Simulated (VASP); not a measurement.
# AlGaAs2 (R3m) in VASP: notebook

AlGaAs2 is run at these levels: PBEsol; tasks: single point.

All numbers are computed with VASP 6.6.1; they aren't measurements. Logs are shortened: lines on timing, memory, paths and dates and some standing lists are left out, and cuts for length are marked.

## 1. The cell of the first run

It takes space group R3m (No. 160, trigonal). The conventional cell has a = 4.009 Å, b = 4.009 Å, c = 19.633 Å, α = 90.00°, β = 90.00°, γ = 120.00°. Within 3.2 Å of Al (site symmetry 3m) lie 4 As at 2.45 to 2.46 Å. Within 3.0 Å of Ga (site symmetry 3m) lie 4 As at 2.29 to 2.52 Å. As (site symmetry 3m) has 1 Al at 2.46 Å and 3 Ga at 2.52 Å within 3.2 Å. Within 3.0 Å of As (site symmetry 3m) lie 1 Ga at 2.29 Å and 3 Al at 2.45 Å.

## 2. Single point, PBEsol (atom 2 (Ga) moved +0.167 Å towards its neighbour atom 4 (As) at 2.453 Å)

Contents of INCAR:

```
SYSTEM = AlGaAs2
PREC = Accurate ; ENCUT = 500
EDIFF = 1E-6 ; ISMEAR = 0
SIGMA = 0.05 ; LREAL = .False.
LASPH = .True. ; NELM = 120
ALGO = Normal ; ISIF = 2
LWAVE = .False. ; LCHARG = .False.
GGA = PS ; NBANDS = 21
GGA_COMPAT = .False.
```

Contents of KPOINTS:

```
Automatic mesh
0
Gamma
  12 12 12
  0 0 0
```

Contents of POSCAR:

```
AlGaAs2
1.0
    2.0042694193      1.1571654887      6.5443087518
   -2.0042694193      1.1571654887      6.5443087518
    0.0000000000     -2.3143309775      6.5443087518
Al Ga As
1 1 2
Direct
    0.9997717125      0.9997717125      0.9997717125
    0.5086248598      0.5086248598      0.5086248598
    0.1250009007      0.1250009007      0.1250009007
    0.6250943652      0.6250943652      0.6250943652
```

Potentials or basis: VASP PAW PBE potentials, release 64 (Al, Ga_d, As).

The run is started by

```
$ cat potpaw_PBE.64/Al/POTCAR potpaw_PBE.64/Ga_d/POTCAR potpaw_PBE.64/As/POTCAR > POTCAR
$ mpirun -np 1 vasp_std > vasp.out
```

OUTCAR:

```text
SYSTEM = AlGaAs2
   PREC = Accurate
   ENCUT = 500
   EDIFF = 1E-6
   ISMEAR = 0
   LREAL = .False.
   LASPH = .True.
   NELM = 120
   ISIF = 2
   GGA = PS

 ion  position               nearest neighbor table
   1  1.000  1.000  1.000-   4 2.45   4 2.45   4 2.45   3 2.46
   2  0.509  0.509  0.509-   4 2.29   3 2.52   3 2.52   3 2.52
   3  0.125  0.125  0.125-   1 2.46   2 2.52   2 2.52   2 2.52
   4  0.625  0.625  0.625-   2 2.29   1 2.45   1 2.45   1 2.45

  LATTYP: Found a trigonal (rhomboedric) cell.
 ALAT       =     6.9414771420
 COS(alpha) =     0.8332605363

  Lattice vectors:

 A1 = (   2.0042694193,   1.1571654887,   6.5443087518)
 A2 = (  -2.0042694193,   1.1571654887,   6.5443087518)
 A3 = (   0.0000000000,  -2.3143309775,   6.5443087518)

Analysis of symmetry for initial positions (statically):
=====================================================================
 Subroutine PRICEL returns:
 Original cell was already a primitive cell.

 Routine SETGRP: Setting up the symmetry group for a
 trigonal (rhombohedral) supercell.

 Subroutine GETGRP returns: Found  6 space group operations
 (whereof  6 operations were pure point group operations)
 out of a pool of 12 trial point group operations.

The static configuration has the point symmetry C_3v.

Analysis of symmetry for dynamics (positions and initial velocities):
=====================================================================
 Subroutine PRICEL returns:
 Original cell was already a primitive cell.

 Routine SETGRP: Setting up the symmetry group for a
 trigonal (rhombohedral) supercell.

 Subroutine GETGRP returns: Found  6 space group operations
 (whereof  6 operations were pure point group operations)
 out of a pool of 12 trial point group operations.

The dynamic configuration has the point symmetry C_3v.

 Subroutine INISYM returns: Found  6 space group operations
 (whereof  6 operations are pure point group operations),
 and found     1 'primitive' translations

----------------------------------------------------------------------------------------

                                     Primitive cell

  volume of cell :      91.0682

  direct lattice vectors                    reciprocal lattice vectors
     2.004269419  1.157165489  6.544308752     0.249467459  0.144030105  0.050934842
    -2.004269419  1.157165489  6.544308752    -0.249467459  0.144030105  0.050934842
     0.000000000 -2.314330978  6.544308752     0.000000000 -0.288060210  0.050934842

  length of vectors
     6.941477142  6.941477142  6.941477142     0.292528704  0.292528704  0.292528704

  position of ions in fractional coordinates (direct lattice)
     0.999771712  0.999771712  0.999771712
     0.508624860  0.508624860  0.508624860
     0.125000901  0.125000901  0.125000901
     0.625094365  0.625094365  0.625094365

  ion indices of the primitive-cell ions
   primitive index   ion index
                 1           1
                 2           2
                 3           3
                 4           4

----------------------------------------------------------------------------------------

 KPOINTS: Automatic mesh

Automatic generation of k-mesh.
 Grid dimensions read from file:
 generate k-points for:   12   12   12

 Generating k-lattice:

  Cartesian coordinates                     Fractional coordinates (reciprocal lattice)
     0.020788955  0.012002509  0.004244570     0.083333333 -0.000000000  0.000000000
    -0.020788955  0.012002509  0.004244570    -0.000000000  0.083333333  0.000000000
     0.000000000 -0.024005017  0.004244570     0.000000000  0.000000000  0.083333333

  Length of vectors
     0.024377392  0.024377392  0.024377392

  Shift w.r.t. Gamma in fractional coordinates (k-lattice)
     0.000000000  0.000000000  0.000000000

 Subroutine IBZKPT returns following result:
 ===========================================

 Found    189 irreducible k-points:

 Following reciprocal coordinates:
            Coordinates               Weight
  0.000000  0.000000  0.000000      1.000000
  0.083333 -0.000000  0.000000      6.000000
  0.166667 -0.000000  0.000000      6.000000
  0.250000  0.000000  0.000000      6.000000
  0.333333 -0.000000  0.000000      6.000000
  0.416667 -0.000000  0.000000      6.000000
[... 16 lines left out ...]
  0.500000  0.166667  0.000000     12.000000
 -0.416667  0.166667  0.000000     12.000000
 [... further k-points ...]
   k-points           NKPTS =    189   k-points in BZ     NKDIM =    189   number of bands    NBANDS=     21
   number of dos      NEDOS =    301   number of ions     NIONS =      4
   total plane-waves  NPLWV = 157464
   dimension x,y,z NGX =    54 NGY =   54 NGZ =   54
   dimension x,y,z NGXF=   108 NGYF=  108 NGZF=  108
   ions per type =               1   1   2
   NGX,Y,Z   is equivalent  to a cutoff of  12.93, 12.93, 12.93 a.u.
   NGXF,Y,Z  is equivalent  to a cutoff of  25.87, 25.87, 25.87 a.u.
 SYSTEM =  AlGaAs2
   PREC   = accura    normal or accurate (medium, high low for compatibility)
   ISTART =      0    job   : 0-new  1-cont  2-samecut
   ICHARG =      2    charge: 1-file 2-atom 10-const
   ISPIN  =      1    spin polarized calculation?
   LNONCOLLINEAR =      F non collinear calculations
   LSORBIT =      F    spin-orbit coupling
   LASPH  =      T    aspherical Exc in radial PAW
   ENCUT  =  500.0 eV  36.75 Ry    6.06 a.u.  12.66 12.66 12.66*2*pi/ulx,y,z
   NELM   =    120;   NELMIN=  2; NELMDL= -5     # of ELM steps
   EDIFF  = 0.1E-05   stopping-criterion for ELM
   LREAL  =      F    real-space projection
   EDIFFG = 0.1E-04   stopping-criterion for IOM
   NSW    =      0    number of steps for IOM
   IBRION =     -1    ionic relax: 0-MD 1-quasi-New 2-CG
   NFREE  =      0    steps in history (QN), initial steepest desc. (CG)
   ISIF   =      2    stress and relaxation
   ISYM   =      2    0-nonsym 1-usesym 2-fastsym
   POTIM  = 0.5000    time-step for ionic-motion
   TEBEG  =    0.0;   TEEND  =   0.0 temperature during run
   PSTRESS=    0.0 pullay stress
   NELECT =      26.0000    total number of electrons
   NUPDOWN=      -1.0000    fix difference up-down
   EMIN   =  10.00;   EMAX   =-10.00  energy-range for DOS
   EFERMI =   0.00;   METHOD = LEGACY
   ISMEAR =     0;   SIGMA  =   0.05  broadening in eV -4-tet -1-fermi 0-gaus
   EFERMI_NEDOS =   21; number of points for ismear=-14 and -15
   IALGO  =     38    algorithm
   IMIX   =      4    mixing-type and parameters
     AMIX     =   0.40;   BMIX     =  1.00
     AMIX_MAG =   1.60;   BMIX_MAG =  1.00
  volume/ion in A,a.u.               =      22.77       153.64
  Fermi-wavevector in a.u.,A,eV,Ry     =   1.077979  2.037085 15.810505  1.162039
  Thomas-Fermi vector in A             =   2.213906
   LORBIT       =      0    0 simple, 1 ext, 2 COOP (PROOUT), +10 PAW based schemes
   GGA     = PS    functional components
   LHFCALC =     F    Hartree Fock is set to
   AEXX    =    0.0000 exact exchange contribution
   IVDW    =     0    specifies the selected vdW correction
   LEPSILON=     F    determine dielectric tensor
   LRPA    =     F    only Hartree local field effects (RPA)
 non-spin polarized calculation
 Gauss-broadening in eV      SIGMA  =   0.05
  energy-cutoff  :      500.00
  volume of cell :       91.07
 maximum number of plane-waves:      2348
 NGX is ok and might be reduce to    54
   NGX = 25   NGY = 25   NGZ = 25

 number of electron      26.0000000 magnetization

 Free energy of the ion-electron system (eV)
  ---------------------------------------------------
  ext. energy  EPLUGINS =         0.00000000
  ---------------------------------------------------
  free energy    TOTEN  =       -18.97151615 eV

  energy without entropy =      -18.97151615  energy(sigma->0) =      -18.97151615

 E-fermi :   4.3032     XC(G=0):  -9.4598

 val. band max:        4.0599367225   @ k =   0.0000   0.0000   0.0000
 cond. band min:       4.8358173615   @ k =   0.0000   0.0000   0.0000
 fundamental gap:      0.7758806390
 Fermi energy:         4.3031581916

 k-point     1 :       0.0000    0.0000    0.0000
  band No.  band energies     occupation
      1     -10.8075      2.00000
      2     -10.6772      2.00000
      3     -10.6772      2.00000
      4     -10.6315      2.00000
      5     -10.6315      2.00000
      6      -8.5733      2.00000
[... 13 lines left out ...]
     20       8.4103      0.00000
     21      11.3559      0.00000

 k-point     2 :       0.0833   -0.0000    0.0000
  band No.  band energies     occupation
      1     -10.8058      2.00000
      2     -10.6813      2.00000
      3     -10.6761      2.00000
      4     -10.6322      2.00000
      5     -10.6310      2.00000
      6      -8.5080      2.00000
[... 13 lines left out ...]
     20       8.6407      0.00000
     21      11.6900      0.00000

 k-point     3 :       0.1667   -0.0000    0.0000
  band No.  band energies     occupation
      1     -10.8011      2.00000
      2     -10.6922      2.00000
      3     -10.6734      2.00000
      4     -10.6341      2.00000
      5     -10.6291      2.00000
      6      -8.3172      2.00000
[... 13 lines left out ...]
     20       9.2606      0.00000
     21      11.3894      0.00000
[... 457 lines left out ...]
 k-point    23 :       0.5000    0.1667    0.0000
  band No.  band energies     occupation
      1     -10.7804      2.00000
      2     -10.7317      2.00000
      3     -10.6698      2.00000
      4     -10.6378      2.00000
      5     -10.6212      2.00000
      6      -7.1436      2.00000
[... 13 lines left out ...]
     20      10.9155      0.00000
     21      11.5422      0.00000

 k-point    24 :      -0.4167    0.1667    0.0000
  band No.  band energies     occupation
      1     -10.7784      2.00000
      2     -10.7350      2.00000
      3     -10.6698      2.00000
      4     -10.6380      2.00000
      5     -10.6204      2.00000
      6      -7.0188      2.00000
[... 13 lines left out ...]
     20      11.0464      0.00000
     21      12.1423      0.00000

 [... further k-points ...]

------------------------ aborting loop because EDIFF is reached ----------------------------------------

  FORCE on cell =-STRESS in cart. coord.  units (eV):
  Direction    XX          YY          ZZ          XY          YZ          ZX
  --------------------------------------------------------------------------------------
  -------------------------------------------------------------------------------------
  Total       -0.4997019     -0.4997019      2.2778243      0.0000000     -0.0000000      0.0000000
  in kB       -8.7913383     -8.7913383     40.0741386      0.0000000     -0.0000000      0.0000000
  external PRESSURE =       7.4971540 kB  Pullay stress =       0.0000000 kB

 VOLUME and BASIS-vectors are now :
 -----------------------------------------------------------------------------
  energy-cutoff  :      500.00
  volume of cell :       91.07
      direct lattice vectors                 reciprocal lattice vectors
     2.004269419  1.157165489  6.544308752     0.249467459  0.144030105  0.050934842
    -2.004269419  1.157165489  6.544308752    -0.249467459  0.144030105  0.050934842
     0.000000000 -2.314330978  6.544308752     0.000000000 -0.288060210  0.050934842

 POSITION                                       TOTAL-FORCE (eV/Angst)
 -----------------------------------------------------------------------------------
      0.00000     -0.00000     19.62844         0.000000     -0.000000      0.288739
      0.00000     -0.00000      9.98579         0.000000      0.000000     -2.263240
      0.00000     -0.00000      2.45413         0.000000     -0.000000      0.677974
      0.00000     -0.00000     12.27243         0.000000     -0.000000      1.296527
 -----------------------------------------------------------------------------------
    total drift:                                0.000000      0.000000     -0.000159

  FREE ENERGIE OF THE ION-ELECTRON SYSTEM (eV)
  ---------------------------------------------------
  free  energy   TOTEN  =       -18.9715161477 eV

  energy  without entropy=      -18.9715161477  energy(sigma->0) =      -18.97151615
```

It took 23 min on 1 thread of Oxide Virtual Turin-like, shared host; peak memory 0.63 GiB.

Results:

* Free energy: -18.9715 eV
* Pressure: 0.7 GPa
* Largest force: 2.263 eV/Å
* Band gap on the k mesh: 0.78 eV

Forces in eV/Å, atoms in the order of the input:
```
Al   0.000  0.000  0.289
Ga   0.000  0.000 -2.263
As   0.000  0.000  0.678
As   0.000  0.000  1.297
```

Stress tensor (GPa, compression positive):
```
-0.88  0.00  0.00
 0.00 -0.88  0.00
 0.00  0.00  4.01
```

Caveat: the cell differs from its parent crystal (atom 2 (Ga) moved +0.167 Å towards its neighbour atom 4 (As) at 2.453 Å); semilocal functionals underestimate gaps, and a narrow one can read as zero; the PAW data sets were made with another functional, which shifts forces and pressure a little. A k mesh can miss the band edges.

## 3. Single point, PBEsol (atom 2 (Ga) moved +0.100 Å towards its neighbour atom 4 (As) at 2.453 Å)

Contents of INCAR:

```
PREC     = Accurate       # precision mode
ENCUT    = 500            # plane-wave cutoff, eV
EDIFF    = 1E-6           # SCF threshold, eV
ISMEAR   = 0              # smearing method
SIGMA    = 0.05           # smearing width, eV
LREAL    = False          # projectors in reciprocal space
LASPH    = True           # aspherical terms in the spheres
NELM     = 120            # most SCF steps
ALGO     = Normal         # electronic algorithm
ISIF     = 2              # what is computed and relaxed
LWAVE    = False          # write WAVECAR
LCHARG   = False          # write CHGCAR
GGA      = PS             # functional
NBANDS   = 21             # bands
GGA_COMPAT= False
```

Contents of KPOINTS:

```
regular mesh
0
Gamma
  12 12 12
```

Changes to POSCAR since step 2:

```diff
@@ -9,3 +9,3 @@
     0.9997717125      0.9997717125      0.9997717125
-    0.5086248598      0.5086248598      0.5086248598
+    0.5052275058      0.5052275058      0.5052275058
     0.1250009007      0.1250009007      0.1250009007
```

Potentials or basis: VASP PAW PBE potentials, release 64 (Al, Ga_d, As).

The run is started by

```
$ cat potpaw_PBE.64/Al/POTCAR potpaw_PBE.64/Ga_d/POTCAR potpaw_PBE.64/As/POTCAR > POTCAR
$ mpirun -np 1 vasp_std > vasp.out
```

Wall time 24 min (1 thread of Oxide Virtual Turin-like, shared host); peak memory 0.63 GiB.

Results (log left out):

* Free energy: -19.0869 eV
* Pressure: 0.4 GPa
* Largest force: 1.228 eV/Å
* Band gap on the k mesh: 0.82 eV

Forces in eV/Å, atoms in the order of the input:
```
Al   0.000  0.000  0.169
Ga   0.000  0.000 -1.228
As   0.000  0.000  0.398
As   0.000  0.000  0.661
```

Stress tensor (GPa, compression positive):
```
-0.48  0.00  0.00
 0.00 -0.48  0.00
 0.00  0.00  2.15
```

Levels at points of the mesh, in eV from the valence-band top:
```
           k point  band 9  band 10  band 11  band 12  band 13  band 14  band 15  band 16  band 17  band 18
(0.00, 0.00, 0.00)   -1.24    -1.24    -0.35     0.00     0.00     0.82     1.61     3.73     3.73     3.93
(0.50, 0.00, 0.00)   -5.51    -3.41    -3.14    -2.18    -1.71     1.95     2.42     4.67     4.72     5.80
(0.50, 0.50, 0.00)   -6.02    -2.63    -2.60    -1.27    -1.01     1.07     1.23     1.81     4.23     4.62
(0.50, 0.50, 0.50)   -3.73    -1.05    -1.05    -0.38    -0.38     1.66     2.08     4.40     4.40     4.71
```

Caveat: the cell differs from its parent crystal (atom 2 (Ga) moved +0.100 Å towards its neighbour atom 4 (As) at 2.453 Å); the PAW data sets were made with another functional, which shifts forces and pressure a little. A k mesh can miss the band edges.

## 4. Single point, PBEsol (atom 2 (Ga) moved +0.033 Å towards its neighbour atom 4 (As) at 2.453 Å)

Contents of INCAR:

```
SYSTEM = AlGaAs2
  PREC = Accurate
  ENCUT = 500
  EDIFF = 1E-6
  ISMEAR = 0
  SIGMA = 0.05
  LREAL = .False.
  LASPH = .True.
  NELM = 120
  ALGO = Normal
  ISIF = 2
  LWAVE = .False.
  LCHARG = .False.
  GGA = PS
  NBANDS = 21
  GGA_COMPAT = .False.
```

Contents of KPOINTS:

```
Automatic mesh
0
Gamma
  12 12 12
  0 0 0
```

Changes to POSCAR since step 3:

```diff
@@ -9,3 +9,3 @@
     0.9997717125      0.9997717125      0.9997717125
-    0.5052275058      0.5052275058      0.5052275058
+    0.5018301518      0.5018301518      0.5018301518
     0.1250009007      0.1250009007      0.1250009007
```

The run is started by

```
$ cat potpaw_PBE.64/Al/POTCAR potpaw_PBE.64/Ga_d/POTCAR potpaw_PBE.64/As/POTCAR > POTCAR
$ mpirun -np 1 vasp_std > vasp.out
```

It took 28 min on 1 thread of Oxide Virtual Turin-like, shared host; peak memory 0.63 GiB.

Results (log left out):

```yaml
Free_energy: -19.1392 eV
Pressure: 0.2 GPa
Largest_force: 0.369 eV/Å
Band_gap_on_the_k_mesh: 0.83 eV
```

Forces on the atoms (eV/Å):
```
Al   0.000  0.000  0.054
Ga   0.000  0.000 -0.369
As   0.000  0.000  0.131
As   0.000  0.000  0.184
```

Stress tensor (GPa, compression positive):
```
-0.06  0.00  0.00
 0.00 -0.06  0.00
 0.00  0.00  0.74
```

Levels at points of the mesh, in eV from the valence-band top:
| k point | band 9 | band 10 | band 11 | band 12 | band 13 | band 14 | band 15 | band 16 | band 17 | band 18 |
| --- | --- | --- | --- | --- | --- | --- | --- | --- | --- | --- |
| (0.00, 0.00, 0.00) | -1.07 | -1.07 | -0.12 | 0.00 | 0.00 | 0.83 | 1.78 | 3.90 | 3.90 | 3.95 |
| (0.50, 0.00, 0.00) | -5.33 | -3.19 | -2.98 | -1.96 | -1.77 | 2.13 | 2.39 | 4.79 | 4.86 | 5.92 |
| (0.50, 0.50, 0.00) | -5.82 | -2.49 | -2.48 | -1.08 | -0.99 | 1.18 | 1.33 | 2.02 | 4.47 | 4.61 |
| (0.50, 0.50, 0.50) | -3.55 | -0.82 | -0.82 | -0.42 | -0.42 | 1.61 | 2.23 | 4.56 | 4.56 | 4.75 |

Caveat: the cell differs from its parent crystal (atom 2 (Ga) moved +0.033 Å towards its neighbour atom 4 (As) at 2.453 Å); the PAW data sets were made with another functional, which shifts forces and pressure a little. A k mesh can miss the band edges.

## 5. Summary

```csv
cell,gap on the mesh (eV),pressure (GPa),largest force (eV/Å)
"as given, atomic positions A",0.78,0.7,2.26
"as given, atomic positions B",0.82,0.4,1.23
"as given, atomic positions C",0.83,0.2,0.37
```

Alike in all rows: task single point; level PBEsol; potentials or basis VASP PAW PBE potentials, release 64 (Al, Ga_d, As); no spin polarisation; k mesh 12 × 12 × 12; cutoff (eV) 500; smearing gaussian 0.05 eV.

Caveats: the PAW data sets were made with another functional, which shifts forces and pressure a little; semilocal functionals underestimate gaps, and a narrow one can read as zero (at least some runs).

Total energies depend on the potentials used, so only differences within one code and one set of settings carry meaning.
